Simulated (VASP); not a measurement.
# HgTe (Pm-3m) in VASP: a series of runs

The runs below take HgTe through single point, with r2SCAN.

Program: VASP 6.6.1. These are calculated values, not measurements. Logs are shortened: lines on timing, memory, paths and dates and some standing lists are left out, and cuts for length are marked.

## 1. The cell of the first run

It takes space group Pm-3m (No. 221, cubic). The conventional cell has a = 3.790 Å, b = 3.790 Å, c = 3.790 Å, α = 90.00°, β = 90.00°, γ = 90.00°. Within 4.3 Å of Hg (site symmetry m-3m) lie 8 Te at 3.28 Å and 6 Hg at 3.79 Å. Within 4.3 Å of Te (site symmetry m-3m) lie 8 Hg at 3.28 Å and 6 Te at 3.79 Å.

## 2. Single point, r2SCAN

Contents of POSCAR:

```
HgTe
1.0
    3.7903382949      0.0000000000      0.0000000000
    0.0000000000      3.7903382949      0.0000000000
    0.0000000000      0.0000000000      3.7903382949
Hg Te
1 1
Direct
    0.0000000000      0.0000000000      0.0000000000
    0.5000000000      0.5000000000      0.5000000000
```

Contents of INCAR.step1:

```
ALGO     = Normal         # electronic algorithm
EDIFF    = 1E-5           # SCF threshold, eV
ENCUT    = 550            # plane-wave cutoff, eV
GGA      = PE             # functional
GGA_COMPAT= F            
ISMEAR   = 0              # smearing method
LASPH    = T              # aspherical terms in the spheres
LCHARG   = F              # write CHGCAR
LREAL    = F              # projectors in reciprocal space
LWAVE    = T              # write WAVECAR
NBANDS   = 16             # bands
NELM     = 120            # most SCF steps
PREC     = Accurate       # precision mode
SIGMA    = 0.5            # smearing width, eV
```

Contents of INCAR.step2:

```
ALGO     = Normal         # electronic algorithm
EDIFF    = 1E-6           # SCF threshold, eV
ENCUT    = 550            # plane-wave cutoff, eV
GGA_COMPAT= F            
ISIF     = 2              # what is computed and relaxed
ISMEAR   = 0              # smearing method
ISTART   = 1            
LASPH    = T              # aspherical terms in the spheres
LCHARG   = F              # write CHGCAR
LMIXTAU  = T            
LREAL    = F              # projectors in reciprocal space
LWAVE    = F              # write WAVECAR
METAGGA  = R2SCAN         # meta-GGA
NBANDS   = 16             # bands
NELM     = 120            # most SCF steps
PREC     = Accurate       # precision mode
SIGMA    = 0.5            # smearing width, eV
```

Contents of KPOINTS:

```
k-points
0
Gamma
  4 4 4
```

Potentials or basis: VASP PAW PBE potentials, release 64 (Hg, Te).

Started as:

```bash
$ cat potpaw_PBE.64/Hg/POTCAR potpaw_PBE.64/Te/POTCAR > POTCAR
$ cp INCAR.step1 INCAR
$ mpirun -np 1 vasp_std > vasp.out
$ cp INCAR.step2 INCAR
$ mpirun -np 1 vasp_std > vasp.out
```

OUTCAR:

```text
EDIFF = 1E-6
   ENCUT = 550
   ISIF = 2
   ISMEAR = 0
   ISTART = 1
   LASPH = T
   LREAL = F
   METAGGA = R2SCAN
   NELM = 120
   PREC = Accurate

 ion  position               nearest neighbor table
   1  0.000  0.000  0.000-   2 3.28   2 3.28   2 3.28   2 3.28   2 3.28   2 3.28   2 3.28   2 3.28

   2  0.500  0.500  0.500-   1 3.28   1 3.28   1 3.28   1 3.28   1 3.28   1 3.28   1 3.28   1 3.28

  LATTYP: Found a simple cubic cell.
 ALAT       =     3.7903382949

  Lattice vectors:

 A1 = (   3.7903382949,   0.0000000000,   0.0000000000)
 A2 = (   0.0000000000,   3.7903382949,   0.0000000000)
 A3 = (   0.0000000000,   0.0000000000,   3.7903382949)

Analysis of symmetry for initial positions (statically):
=====================================================================
 Subroutine PRICEL returns:
 Original cell was already a primitive cell.

 Routine SETGRP: Setting up the symmetry group for a
 simple cubic supercell.

 Subroutine GETGRP returns: Found 48 space group operations
 (whereof 48 operations were pure point group operations)
 out of a pool of 48 trial point group operations.

The static configuration has the point symmetry O_h .

Analysis of symmetry for dynamics (positions and initial velocities):
=====================================================================
 Subroutine PRICEL returns:
 Original cell was already a primitive cell.

 Routine SETGRP: Setting up the symmetry group for a
 simple cubic supercell.

 Subroutine GETGRP returns: Found 48 space group operations
 (whereof 48 operations were pure point group operations)
 out of a pool of 48 trial point group operations.

The dynamic configuration has the point symmetry O_h .

 Subroutine INISYM returns: Found 48 space group operations
 (whereof 48 operations are pure point group operations),
 and found     1 'primitive' translations

----------------------------------------------------------------------------------------

                                     Primitive cell

  volume of cell :      54.4545

  direct lattice vectors                    reciprocal lattice vectors
     3.790338295  0.000000000  0.000000000     0.263828693  0.000000000  0.000000000
     0.000000000  3.790338295  0.000000000     0.000000000  0.263828693  0.000000000
     0.000000000  0.000000000  3.790338295     0.000000000  0.000000000  0.263828693

  length of vectors
     3.790338295  3.790338295  3.790338295     0.263828693  0.263828693  0.263828693

  position of ions in fractional coordinates (direct lattice)
     0.000000000  0.000000000  0.000000000
     0.500000000  0.500000000  0.500000000

  ion indices of the primitive-cell ions
   primitive index   ion index
                 1           1
                 2           2

----------------------------------------------------------------------------------------

 KPOINTS: k-points

Automatic generation of k-mesh.
 Grid dimensions read from file:
 generate k-points for:    4    4    4

 Generating k-lattice:

  Cartesian coordinates                     Fractional coordinates (reciprocal lattice)
     0.065957173  0.000000000  0.000000000     0.250000000  0.000000000  0.000000000
     0.000000000  0.065957173  0.000000000     0.000000000  0.250000000  0.000000000
     0.000000000  0.000000000  0.065957173     0.000000000  0.000000000  0.250000000

  Length of vectors
     0.065957173  0.065957173  0.065957173

  Shift w.r.t. Gamma in fractional coordinates (k-lattice)
     0.000000000  0.000000000  0.000000000

 Subroutine IBZKPT returns following result:
 ===========================================

 Found     10 irreducible k-points:

 Following reciprocal coordinates:
            Coordinates               Weight
  0.000000  0.000000  0.000000      1.000000
  0.250000  0.000000  0.000000      6.000000
  0.500000  0.000000  0.000000      3.000000
  0.250000  0.250000  0.000000     12.000000
  0.500000  0.250000  0.000000     12.000000
  0.500000  0.500000  0.000000      3.000000
  0.250000  0.250000  0.250000      8.000000
  0.500000  0.250000  0.250000     12.000000
  0.500000  0.500000  0.250000      6.000000
  0.500000  0.500000  0.500000      1.000000
   k-points           NKPTS =     10   k-points in BZ     NKDIM =     10   number of bands    NBANDS=     16
   number of dos      NEDOS =    301   number of ions     NIONS =      2
   total plane-waves  NPLWV =  27000
   dimension x,y,z NGX =    30 NGY =   30 NGZ =   30
   dimension x,y,z NGXF=    60 NGYF=   60 NGZF=   60
   ions per type =               1   1
   NGX,Y,Z   is equivalent  to a cutoff of  13.16, 13.16, 13.16 a.u.
   NGXF,Y,Z  is equivalent  to a cutoff of  26.32, 26.32, 26.32 a.u.
 SYSTEM =  unknown system
   PREC   = accura    normal or accurate (medium, high low for compatibility)
   ISTART =      1    job   : 0-new  1-cont  2-samecut
   ICHARG =      0    charge: 1-file 2-atom 10-const
   ISPIN  =      1    spin polarized calculation?
   LNONCOLLINEAR =      F non collinear calculations
   LSORBIT =      F    spin-orbit coupling
   LASPH  =      T    aspherical Exc in radial PAW
   ENCUT  =  550.0 eV  40.42 Ry    6.36 a.u.   7.25  7.25  7.25*2*pi/ulx,y,z
   NELM   =    120;   NELMIN=  2; NELMDL=  0     # of ELM steps
   EDIFF  = 0.1E-05   stopping-criterion for ELM
   LREAL  =      F    real-space projection
   EDIFFG = 0.1E-04   stopping-criterion for IOM
   NSW    =      0    number of steps for IOM
   IBRION =     -1    ionic relax: 0-MD 1-quasi-New 2-CG
   NFREE  =      0    steps in history (QN), initial steepest desc. (CG)
   ISIF   =      2    stress and relaxation
   ISYM   =      2    0-nonsym 1-usesym 2-fastsym
   POTIM  = 0.5000    time-step for ionic-motion
   TEBEG  =    0.0;   TEEND  =   0.0 temperature during run
   PSTRESS=    0.0 pullay stress
   NELECT =      18.0000    total number of electrons
   NUPDOWN=      -1.0000    fix difference up-down
   EMIN   =  10.00;   EMAX   =-10.00  energy-range for DOS
   EFERMI =   0.00;   METHOD = LEGACY
   ISMEAR =     0;   SIGMA  =   0.50  broadening in eV -4-tet -1-fermi 0-gaus
   EFERMI_NEDOS =   21; number of points for ismear=-14 and -15
   IALGO  =     38    algorithm
   IMIX   =      4    mixing-type and parameters
     AMIX     =   0.40;   BMIX     =  1.00
     AMIX_MAG =   1.60;   BMIX_MAG =  1.00
  volume/ion in A,a.u.               =      27.23       183.74
  Fermi-wavevector in a.u.,A,eV,Ry     =   1.131934  2.139045 17.432793  1.281274
  Thomas-Fermi vector in A             =   2.268634
   LORBIT       =      0    0 simple, 1 ext, 2 COOP (PROOUT), +10 PAW based schemes
   METAGGA = R2SCAN    functional components
   LHFCALC =     F    Hartree Fock is set to
   AEXX    =    0.0000 exact exchange contribution
   IVDW    =     0    specifies the selected vdW correction
   LEPSILON=     F    determine dielectric tensor
   LRPA    =     F    only Hartree local field effects (RPA)
 non-spin polarized calculation
 Gauss-broadening in eV      SIGMA  =   0.50
  energy-cutoff  :      550.00
  volume of cell :       54.45
 maximum number of plane-waves:      1628
 NGX is ok and might be reduce to    30

 number of electron      18.0000008 magnetization

 Free energy of the ion-electron system (eV)
  ---------------------------------------------------
  ext. energy  EPLUGINS =         0.00000000
  ---------------------------------------------------
  free energy    TOTEN  =       -74.29308456 eV

  energy without entropy =      -74.08535205  energy(sigma->0) =      -74.18921830

 E-fermi :   4.7355     XC(G=0): -10.7207

 val. band max:        4.6125292646   @ k =   0.5000   0.2500   0.0000
 cond. band min:       4.7920427502   @ k =   0.2500   0.2500   0.0000
 fundamental gap:      0.1795134856
 Fermi energy:         4.7355436314

 k-point     1 :       0.0000    0.0000    0.0000
  band No.  band energies     occupation
      1      -8.0282      2.00000
      2      -2.1949      2.00000
      3      -2.1949      2.00000
      4      -1.7323      2.00000
      5      -1.7323      2.00000
      6      -1.7323      2.00000
[... 8 lines left out ...]
     15      14.9862      0.00000
     16      18.4214      0.00000

 k-point     2 :       0.2500    0.0000    0.0000
  band No.  band energies     occupation
      1      -7.5701      2.00000
      2      -2.1659      2.00000
      3      -2.1509      2.00000
      4      -1.8964      2.00000
      5      -1.8964      2.00000
      6      -1.7233      2.00000
[... 8 lines left out ...]
     15      14.3410      0.00000
     16      16.6830      0.00000

 k-point     3 :       0.5000    0.0000    0.0000
  band No.  band energies     occupation
      1      -6.9373      2.00000
      2      -2.6356      2.00000
      3      -2.1366      2.00000
      4      -2.0437      2.00000
      5      -2.0437      2.00000
      6      -1.7143      2.00000
[... 8 lines left out ...]
     15      15.4148      0.00000
     16      18.2417      0.00000

 k-point     4 :       0.2500    0.2500    0.0000
  band No.  band energies     occupation
      1      -7.1896      2.00000
      2      -2.2069      2.00000
      3      -1.9513      2.00000
      4      -1.9480      2.00000
      5      -1.8877      2.00000
      6      -1.8117      2.00000
[... 8 lines left out ...]
     15      14.9752      0.00000
     16      15.9354      0.00000

 k-point     5 :       0.5000    0.2500    0.0000
  band No.  band energies     occupation
      1      -6.7081      2.00000
      2      -2.2161      2.00000
      3      -1.9681      2.00000
      4      -1.9177      2.00000
      5      -1.8713      2.00000
      6      -1.8039      2.00000
[... 8 lines left out ...]
     15      16.1812      0.00000
     16      17.4173      0.00000

 k-point     6 :       0.5000    0.5000    0.0000
  band No.  band energies     occupation
      1      -6.4536      2.00000
      2      -2.0461      2.00000
      3      -1.8904      2.00000
      4      -1.8904      2.00000
      5      -1.5080      2.00000
      6      -1.4091      2.00000
[... 8 lines left out ...]
     15      15.1235      0.00000
     16      15.1235      0.00000

 k-point     7 :       0.2500    0.2500    0.2500
  band No.  band energies     occupation
      1      -6.8407      2.00000
      2      -2.1112      2.00000
      3      -2.1112      2.00000
      4      -1.8619      2.00000
      5      -1.8619      2.00000
      6      -1.7703      2.00000
[... 8 lines left out ...]
     15      14.6783      0.00000
     16      16.5382      0.00000

 k-point     8 :       0.5000    0.2500    0.2500
  band No.  band energies     occupation
      1      -6.4078      2.00000
      2      -2.2925      2.00000
      3      -2.1661      2.00000
      4      -1.8516      2.00000
      5      -1.7196      2.00000
      6      -1.6519      2.00000
[... 8 lines left out ...]
     15      15.9782      0.00000
     16      17.2775      0.00000

 k-point     9 :       0.5000    0.5000    0.2500
  band No.  band energies     occupation
      1      -6.0482      2.00000
      2      -2.2919      2.00000
      3      -2.2919      2.00000
      4      -1.8761      2.00000
      5      -1.7689      2.00000
      6      -1.5026      2.00000
[... 8 lines left out ...]
     15      19.2147      0.00000
     16      19.2147      0.00000

 k-point    10 :       0.5000    0.5000    0.5000
  band No.  band energies     occupation
      1      -5.4791      2.00000
      2      -2.5676      2.00000
      3      -2.5676      2.00000
      4      -2.5676      2.00000
      5      -1.4973      2.00000
      6      -1.4973      2.00000
[... 8 lines left out ...]
     15      21.9651      0.00000
     16      22.2540      0.00000

------------------------ aborting loop because EDIFF is reached ----------------------------------------

  FORCE on cell =-STRESS in cart. coord.  units (eV):
  Direction    XX          YY          ZZ          XY          YZ          ZX
  --------------------------------------------------------------------------------------
  -------------------------------------------------------------------------------------
  Total        0.2556230      0.2556230      0.2556230      0.0000000     -0.0000000      0.0000000
  in kB        7.5210164      7.5210164      7.5210164      0.0000000     -0.0000000      0.0000000
  external PRESSURE =       7.5210164 kB  Pullay stress =       0.0000000 kB

 VOLUME and BASIS-vectors are now :
 -----------------------------------------------------------------------------
  energy-cutoff  :      550.00
  volume of cell :       54.45
      direct lattice vectors                 reciprocal lattice vectors
     3.790338295  0.000000000  0.000000000     0.263828693  0.000000000  0.000000000
     0.000000000  3.790338295  0.000000000     0.000000000  0.263828693  0.000000000
     0.000000000  0.000000000  3.790338295     0.000000000  0.000000000  0.263828693

 POSITION                                       TOTAL-FORCE (eV/Angst)
 -----------------------------------------------------------------------------------
      0.00000      0.00000      0.00000         0.000000      0.000000      0.000000
      1.89517      1.89517      1.89517         0.000000      0.000000      0.000000
 -----------------------------------------------------------------------------------
    total drift:                                0.000000     -0.000000     -0.000000

  FREE ENERGIE OF THE ION-ELECTRON SYSTEM (eV)
  ---------------------------------------------------
  free  energy   TOTEN  =       -74.2930845551 eV

  energy  without entropy=      -74.0853520543  energy(sigma->0) =      -74.18921830
```

Wall time 47 s (1 thread of Intel Xeon 8481C, shared host); peak memory 0.17 GiB.

What came out:

* Free energy: -74.2931 eV
* Pressure: 0.8 GPa
* Band gap on the k mesh: zero (bands 9 and 10 overlap by 1.64 eV)

Levels at points of the mesh, in eV from the Fermi level:
| k point | band 6 | band 7 | band 8 | band 9 | band 10 | band 11 | band 12 | band 13 |
| --- | --- | --- | --- | --- | --- | --- | --- | --- |
| (0.00, 0.00, 0.00) | -6.47 | -2.04 | -1.04 | -1.04 | -1.04 | 6.05 | 6.05 | 10.25 |
| (0.50, 0.00, 0.00) | -6.45 | -5.66 | 0.54 | 0.54 | 2.57 | 3.54 | 5.96 | 5.96 |
| (0.50, 0.50, 0.00) | -6.14 | -4.26 | -4.26 | -2.87 | 0.51 | 7.20 | 7.20 | 8.20 |
| (0.50, 0.50, 0.50) | -6.23 | -1.69 | -1.69 | -1.69 | -1.10 | 1.50 | 1.50 | 1.50 |

Caveat: the k points lie up to 0.41 Å⁻¹ apart, too coarse for converged energies and pressures of a metal; so wide a smearing shifts energies and pressures; the structure was generated, so it needn't be the stable form of HgTe; the PAW data sets were made with another functional, which shifts forces and pressure a little; spin-orbit coupling is left out, which moves the levels of the heavy elements.

(Part 1 of 2 ends here.)

The gap in the log of VASP goes by the Fermi energy; the results here count the filled bands.